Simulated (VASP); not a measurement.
# Ni2O (P4/mmm) in VASP: a series of runs

Runs on Ni2O. Level: PBE. Tasks: single point.

Program: VASP 6.6.1. These are calculated values, not measurements. Logs are shortened: lines on timing, memory, paths and dates and some standing lists are left out, and cuts for length are marked.

**1. The cell of the first run**

Symmetry: P4/mmm, No. 123, tetragonal system. Conventional cell: a = 2.874 Å, b = 2.874 Å, c = 3.747 Å, α = 90.00°, β = 90.00°, γ = 90.00°. Ni (site symmetry 4/mmm) has 4 O at 2.03 Å and 12 Ni at 2.76 to 2.87 Å within 2.9 Å. Within 2.5 Å of Ni (site symmetry 4/mmm) lie 2 O at 1.87 Å. O (site symmetry 4/mmm) has 6 Ni at 1.87 to 2.03 Å within 2.5 Å.

**2. Single point, PBE, collinear spin, ferromagnetic start**

INCAR

```
SYSTEM = Ni2O
PREC     = Accurate       ! precision mode
ENCUT    = 520            ! plane-wave cutoff, eV
EDIFF    = 1E-7           ! SCF threshold, eV
ISMEAR   = 0              ! smearing method
SIGMA    = 0.1            ! smearing width, eV
LREAL    = .FALSE.        ! projectors in reciprocal space
LASPH    = .TRUE.         ! aspherical terms in the spheres
NELM     = 150            ! most SCF steps
ALGO     = Normal         ! electronic algorithm
ISIF     = 2              ! what is computed and relaxed
LWAVE    = .FALSE.        ! write WAVECAR
LCHARG   = .TRUE.         ! write CHGCAR
ISPIN    = 2              ! spin polarisation
MAGMOM   = 0.72 0.72 0    ! initial moments
LORBIT   = 11             ! projections on sites
LMAXMIX  = 4              ! l up to which the mixer works
GGA      = PE             ! functional
LELF     = .TRUE.         ! ELF
LVHAR    = .TRUE.       
NBANDS   = 24             ! bands
```

KPOINTS

```
regular mesh
0
G
  16 16 12
  0 0 0
```

POSCAR

```
Ni2O
1.0
    2.8735458382      0.0000000000      0.0000000000
    0.0000000000      2.8735458382      0.0000000000
    0.0000000000      0.0000000000      3.7470215293
Ni O
2 1
Direct
    0.0000000000      0.0000000000      0.0000000000
    0.5000000000      0.5000000000      0.5000000000
    0.5000000000      0.5000000000      0.0000000000
```

Potentials or basis: VASP PAW PBE potentials, release 64 (Ni, O).

Command:

```
cat potpaw_PBE.64/Ni/POTCAR potpaw_PBE.64/O/POTCAR > POTCAR
mpirun -np 1 vasp_std > vasp.out
```

OUTCAR:

```text
SYSTEM = Ni2O
   PREC = Accurate
   ENCUT = 520
   EDIFF = 1E-7
   ISMEAR = 0
   LREAL = .FALSE.
   LASPH = .TRUE.
   NELM = 150
   ISIF = 2
   ISPIN = 2
   LORBIT = 11
   GGA = PE

 ion  position               nearest neighbor table
   1  0.000  0.000  0.000-   3 2.03   3 2.03   3 2.03   3 2.03   2 2.76   2 2.76   2 2.76   2 2.76
                             2 2.76   2 2.76   2 2.76   2 2.76
   2  0.500  0.500  0.500-   3 1.87   3 1.87   1 2.76   1 2.76   1 2.76   1 2.76   1 2.76   1 2.76
                             1 2.76   1 2.76
   3  0.500  0.500  0.000-   2 1.87   2 1.87   1 2.03   1 2.03   1 2.03   1 2.03

  LATTYP: Found a simple tetragonal cell.
 ALAT       =     2.8735458382
 C/A-ratio  =     1.3039713790

  Lattice vectors:

 A1 = (   2.8735458382,   0.0000000000,   0.0000000000)
 A2 = (   0.0000000000,   2.8735458382,   0.0000000000)
 A3 = (   0.0000000000,   0.0000000000,   3.7470215293)

Analysis of symmetry for initial positions (statically):
=====================================================================
 Subroutine PRICEL returns:
 Original cell was already a primitive cell.

 Routine SETGRP: Setting up the symmetry group for a
 simple tetragonal supercell.

 Subroutine GETGRP returns: Found 16 space group operations
 (whereof 16 operations were pure point group operations)
 out of a pool of 16 trial point group operations.

The static configuration has the point symmetry D_4h.

Analysis of symmetry for dynamics (positions and initial velocities):
=====================================================================
 Subroutine PRICEL returns:
 Original cell was already a primitive cell.

 Routine SETGRP: Setting up the symmetry group for a
 simple tetragonal supercell.

 Subroutine GETGRP returns: Found 16 space group operations
 (whereof 16 operations were pure point group operations)
 out of a pool of 16 trial point group operations.

The dynamic configuration has the point symmetry D_4h.

Analysis of structural, dynamic, and magnetic symmetry:
=====================================================================
 Subroutine PRICEL returns:
 Original cell was already a primitive cell.

 Routine SETGRP: Setting up the symmetry group for a
 simple tetragonal supercell.

 Subroutine GETGRP returns: Found 16 space group operations
 (whereof 16 operations were pure point group operations)
 out of a pool of 16 trial point group operations.

The overall configuration has the point symmetry D_4h.

 Subroutine INISYM returns: Found 16 space group operations
 (whereof 16 operations are pure point group operations),
 and found     1 'primitive' translations

----------------------------------------------------------------------------------------

                                     Primitive cell

  volume of cell :      30.9402

  direct lattice vectors                    reciprocal lattice vectors
     2.873545838  0.000000000  0.000000000     0.348002105  0.000000000  0.000000000
     0.000000000  2.873545838  0.000000000     0.000000000  0.348002105  0.000000000
     0.000000000  0.000000000  3.747021529     0.000000000  0.000000000  0.266878637

  length of vectors
     2.873545838  2.873545838  3.747021529     0.348002105  0.348002105  0.266878637

  position of ions in fractional coordinates (direct lattice)
     0.000000000  0.000000000  0.000000000
     0.500000000  0.500000000  0.500000000
     0.500000000  0.500000000  0.000000000

  ion indices of the primitive-cell ions
   primitive index   ion index
                 1           1
                 2           2
                 3           3

----------------------------------------------------------------------------------------

 KPOINTS: regular mesh

Automatic generation of k-mesh.
 Grid dimensions read from file:
 generate k-points for:   16   16   12

 Generating k-lattice:

  Cartesian coordinates                     Fractional coordinates (reciprocal lattice)
     0.021750132  0.000000000  0.000000000     0.062500000  0.000000000  0.000000000
     0.000000000  0.021750132  0.000000000     0.000000000  0.062500000  0.000000000
     0.000000000  0.000000000  0.022239886     0.000000000  0.000000000  0.083333333

  Length of vectors
     0.021750132  0.021750132  0.022239886

  Shift w.r.t. Gamma in fractional coordinates (k-lattice)
     0.000000000  0.000000000  0.000000000

 Subroutine IBZKPT returns following result:
 ===========================================

 Found    315 irreducible k-points:

 Following reciprocal coordinates:
            Coordinates               Weight
  0.000000  0.000000  0.000000      1.000000
  0.062500  0.000000  0.000000      4.000000
  0.125000  0.000000  0.000000      4.000000
  0.187500  0.000000  0.000000      4.000000
  0.250000  0.000000  0.000000      4.000000
  0.312500  0.000000  0.000000      4.000000
[... 16 lines left out ...]
  0.437500  0.125000  0.000000      8.000000
  0.500000  0.125000  0.000000      4.000000
 [... further k-points ...]
   k-points           NKPTS =    315   k-points in BZ     NKDIM =    315   number of bands    NBANDS=     24
   number of dos      NEDOS =    301   number of ions     NIONS =      3
   total plane-waves  NPLWV =  16128
   dimension x,y,z NGX =    24 NGY =   24 NGZ =   28
   dimension x,y,z NGXF=    48 NGYF=   48 NGZF=   56
   ions per type =               2   1
   NGX,Y,Z   is equivalent  to a cutoff of  13.88, 13.88, 12.42 a.u.
   NGXF,Y,Z  is equivalent  to a cutoff of  27.77, 27.77, 24.85 a.u.
 SYSTEM =  Ni2O
   PREC   = accura    normal or accurate (medium, high low for compatibility)
   ISTART =      0    job   : 0-new  1-cont  2-samecut
   ICHARG =      2    charge: 1-file 2-atom 10-const
   ISPIN  =      2    spin polarized calculation?
   LNONCOLLINEAR =      F non collinear calculations
   LSORBIT =      F    spin-orbit coupling
   LASPH  =      T    aspherical Exc in radial PAW
   ENCUT  =  520.0 eV  38.22 Ry    6.18 a.u.   5.34  5.34  6.97*2*pi/ulx,y,z
   NELM   =    150;   NELMIN=  2; NELMDL= -5     # of ELM steps
   EDIFF  = 0.1E-06   stopping-criterion for ELM
   LREAL  =      F    real-space projection
   EDIFFG = 0.1E-05   stopping-criterion for IOM
   NSW    =      0    number of steps for IOM
   IBRION =     -1    ionic relax: 0-MD 1-quasi-New 2-CG
   NFREE  =      0    steps in history (QN), initial steepest desc. (CG)
   ISIF   =      2    stress and relaxation
   ISYM   =      2    0-nonsym 1-usesym 2-fastsym
   POTIM  = 0.5000    time-step for ionic-motion
   TEBEG  =    0.0;   TEEND  =   0.0 temperature during run
   PSTRESS=    0.0 pullay stress
   NELECT =      26.0000    total number of electrons
   NUPDOWN=      -1.0000    fix difference up-down
   EMIN   =  10.00;   EMAX   =-10.00  energy-range for DOS
   EFERMI =   0.00;   METHOD = LEGACY
   ISMEAR =     0;   SIGMA  =   0.10  broadening in eV -4-tet -1-fermi 0-gaus
   EFERMI_NEDOS =   21; number of points for ismear=-14 and -15
   IALGO  =     38    algorithm
   IMIX   =      4    mixing-type and parameters
     AMIX     =   0.40;   BMIX     =  1.00
     AMIX_MAG =   1.60;   BMIX_MAG =  1.00
  volume/ion in A,a.u.               =      10.31        69.60
  Fermi-wavevector in a.u.,A,eV,Ry     =   1.544869  2.919380 32.471960  2.386622
  Thomas-Fermi vector in A             =   2.650329
   LORBIT       =     11    0 simple, 1 ext, 2 COOP (PROOUT), +10 PAW based schemes
   GGA     = PE    functional components
   LHFCALC =     F    Hartree Fock is set to
   AEXX    =    0.0000 exact exchange contribution
   IVDW    =     0    specifies the selected vdW correction
   LEPSILON=     F    determine dielectric tensor
   LRPA    =     F    only Hartree local field effects (RPA)
 spin polarized calculation
 Gauss-broadening in eV      SIGMA  =   0.10
  energy-cutoff  :      520.00
  volume of cell :       30.94
 maximum number of plane-waves:       849
 NGX is ok and might be reduce to    24

 number of electron      26.0000007 magnetization       0.9973181

 Free energy of the ion-electron system (eV)
  ---------------------------------------------------
  ext. energy  EPLUGINS =         0.00000000
  ---------------------------------------------------
  free energy    TOTEN  =       -16.56095254 eV

  energy without entropy =      -16.54404711  energy(sigma->0) =      -16.55249982

 E-fermi :   8.0280     XC(G=0): -12.4806

 val. band max:        8.0265995806   @ k =   0.3750   0.1875   0.3333
 cond. band min:       8.0282489132   @ k =   0.1875   0.0000   0.4167
 fundamental gap:      0.0016493326
 Fermi energy:         8.0279675686

 spin component 1

 k-point     1 :       0.0000    0.0000    0.0000
  band No.  band energies     occupation
      1     -13.4287      1.00000
      2       1.2837      1.00000
      3       2.7854      1.00000
      4       3.0282      1.00000
      5       3.0282      1.00000
      6       4.7518      1.00000
[... 16 lines left out ...]
     23      30.1155      0.00000
     24      30.1155      0.00000

 k-point     2 :       0.0625    0.0000    0.0000
  band No.  band energies     occupation
      1     -13.4055      1.00000
      2       1.2876      1.00000
      3       2.5119      1.00000
      4       2.9209      1.00000
      5       3.1265      1.00000
      6       4.8818      1.00000
[... 16 lines left out ...]
     23      29.9874      0.00000
     24      30.1489      0.00000
[... 565 lines left out ...]
     23      28.0296      0.00000
     24      29.5953      0.00000

 k-point    24 :       0.5000    0.1250    0.0000
  band No.  band energies     occupation
      1     -12.7345      1.00000
      2      -0.6074      1.00000
      3       1.3155      1.00000
      4       1.4958      1.00000
      5       5.3303      1.00000
      6       5.4436      1.00000
[... 16 lines left out ...]
     23      27.9681      0.00000
     24      29.8383      0.00000

 [... further k-points ...]

 spin component 2

 k-point     1 :       0.0000    0.0000    0.0000
  band No.  band energies     occupation
      1     -13.2760      1.00000
      2       1.3746      1.00000
      3       2.8909      1.00000
      4       3.2135      1.00000
      5       3.2135      1.00000
      6       4.9904      1.00000
[... 16 lines left out ...]
     23      30.1815      0.00000
     24      30.1815      0.00000

 k-point     2 :       0.0625    0.0000    0.0000
  band No.  band energies     occupation
      1     -13.2526      1.00000
      2       1.3798      1.00000
      3       2.6410      1.00000
      4       3.1377      1.00000
      5       3.2936      1.00000
      6       5.1228      1.00000
[... 16 lines left out ...]
     23      30.0376      0.00000
     24      30.2142      0.00000
[... 565 lines left out ...]
     23      28.0616      0.00000
     24      29.6255      0.00000

 k-point    24 :       0.5000    0.1250    0.0000
  band No.  band energies     occupation
      1     -12.5717      1.00000
      2      -0.4703      1.00000
      3       1.6241      1.00000
      4       1.7114      1.00000
      5       5.7025      1.00000
      6       5.7107      1.00000
[... 16 lines left out ...]
     23      28.0011      0.00000
     24      29.8587      0.00000

 [... further k-points ...]
[... 5 lines left out ...]
  --------------------------------------------------------------------------------------
  -------------------------------------------------------------------------------------
  Total        0.0343433      0.0343433      0.1456201      0.0000000      0.0000000      0.0000000
  in kB        1.7784045      1.7784045      7.5406624      0.0000000      0.0000000      0.0000000
  external PRESSURE =       3.6991572 kB  Pullay stress =       0.0000000 kB

 VOLUME and BASIS-vectors are now :
 -----------------------------------------------------------------------------
  energy-cutoff  :      520.00
  volume of cell :       30.94
      direct lattice vectors                 reciprocal lattice vectors
     2.873545838  0.000000000  0.000000000     0.348002105  0.000000000  0.000000000
     0.000000000  2.873545838  0.000000000     0.000000000  0.348002105  0.000000000
     0.000000000  0.000000000  3.747021529     0.000000000  0.000000000  0.266878637

 POSITION                                       TOTAL-FORCE (eV/Angst)
 -----------------------------------------------------------------------------------
      0.00000      0.00000      0.00000         0.000000      0.000000      0.000000
      1.43677      1.43677      1.87351         0.000000      0.000000      0.000000
      1.43677      1.43677      0.00000         0.000000      0.000000      0.000000
 -----------------------------------------------------------------------------------
    total drift:                                0.000000     -0.000000     -0.000000

  FREE ENERGIE OF THE ION-ELECTRON SYSTEM (eV)
  ---------------------------------------------------
  free  energy   TOTEN  =       -16.5609525375 eV

  energy  without entropy=      -16.5440471116  energy(sigma->0) =      -16.55249982

 total charge

# of ion       s       p       d       tot
------------------------------------------
    1        0.332   0.402   8.414   9.147
    2        0.379   0.423   8.436   9.237
    3        1.555   3.445   0.000   5.001
--------------------------------------------------
tot          2.266   4.270  16.849  23.385

 magnetization (x)

# of ion       s       p       d       tot
------------------------------------------
    1        0.008   0.002   0.611   0.620
    2        0.000  -0.007   0.311   0.304
    3        0.013   0.075   0.000   0.088
--------------------------------------------------
tot          0.021   0.070   0.921   1.012
```

It took 3.4 min on 1 thread of Intel Xeon 6975P-C (Granite Rapids), shared host; peak memory 0.42 GiB.

What came out:

| Property | Result |
| --- | --- |
| Free energy | -16.5610 eV |
| Pressure | 0.4 GPa |
| Net moment | 1.00 μB per cell |
| Site moments | Ni +0.62, +0.30; O +0.09 μB |
| Valence electrons inside the program's atomic spheres | Ni 9.15, 9.24; O 5.00 |

Stress tensor (GPa, compression positive):
```
0.18 0.00 0.00
0.00 0.18 0.00
0.00 0.00 0.75
```

(Part 1 of 2 ends here.)
